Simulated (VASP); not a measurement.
Si, 54 atoms in the cell. The typed cell holds 54 atoms: a = 11.525 Å, b = 11.525 Å, c = 11.525 Å, α = 60.00°, β = 60.00°, γ = 60.00°. 

```yaml
Program: VASP 6.6.1
Task: single point
Functional: PBEsol
Potentials_or_basis: VASP PAW PBE potentials, release 64 (Si)
Cutoff: 500 eV
k_mesh: 1 × 1 × 1, shifted
Occupations: fermi-dirac, width 0.05 eV
Spin: no spin polarisation
Dipole_correction: no
Further_INCAR_settings: LREAL = Auto; ALGO = Normal; EDIFF = 1e-06; NBANDS = 141; ISYM = 0
```

Potentials or basis: VASP PAW PBE potentials, release 64 (Si).

Launch:

```sh
$ cat potpaw_PBE.64/Si/POTCAR > POTCAR
$ mpirun -np 1 vasp_std > vasp.out
```

Hardware: 1 thread of Oxide Virtual Turin-like Processor, with other jobs on the host.

Task: Estimate the wall time of this run.

Result: It took 31 min on 1 thread of Oxide Virtual Turin-like Processor (shared host), peak memory 1.2 GiB. Counts: scf iterations 15, k points 4.
